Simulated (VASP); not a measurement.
Input of a VASP 6.6.1 run:

File INCAR:

```
PREC = Accurate
ENCUT = 500
EDIFF = 1E-6
ISMEAR = -1
SIGMA = 0.02
LREAL = False
LASPH = True
NELM = 200
ALGO = Normal
ISIF = 2
LWAVE = False
LCHARG = True
LNONCOLLINEAR = True
MAGMOM = 0 0 0 0 0 0 0 0 0 0 0 0 0 0 0 0 0 0
LORBIT = 11
LSORBIT = True
GGA_COMPAT = False
LORBMOM = True
LMAXMIX = 4
GGA = PE
LVHAR = True
NBANDS = 68
```

File KPOINTS:

```
regular mesh
0
Gamma
  12 12 2
```

The input POSCAR:

```
MoSe2
1.0
    3.3053967699      0.0000000000      0.0000000000
   -1.6526983850      2.8625575724      0.0000000000
    0.0000000000      0.0000000000     13.0878309610
Mo Se
2 4
Direct
    0.3333333333      0.6666666667      0.2500000000
    0.6666666667      0.3333333333      0.7500000000
    0.6666666667      0.3333333333      0.3766314215
    0.6666666667      0.3333333333      0.1233685785
    0.3333333333      0.6666666667      0.8766314215
    0.3333333333      0.6666666667      0.6233685785
```

Potentials or basis: VASP PAW PBE potentials, release 64 (Mo_sv, Se).

Launch:

```bash
$ cat potpaw_PBE.64/Mo_sv/POTCAR potpaw_PBE.64/Se/POTCAR > POTCAR
$ mpirun -np 1 vasp_ncl > vasp.out
```

Problem. What does it give for the net moment?

Solution. 0.00 μB per cell.

Problem. What does it give for the pressure?

Solution. 2.9 GPa.

Forces on the atoms (eV/Å):
```
Mo   0.000  0.000  0.000
Mo   0.000  0.000  0.000
Se   0.000  0.000  0.237
Se   0.000  0.000 -0.237
Se   0.000  0.000  0.237
Se   0.000  0.000 -0.237
```

Caveat: this functional lacks dispersion, which binds layers or chains, so the pressure and a relaxed spacing across them are unreliable.

Time and hardware: the PBE single point with spin-orbit coupling behind this (6 atoms in its input) took 6.5 min of wall time on one MPI rank of AMD EPYC 9R45 (Zen 5). The host was shared with other jobs.
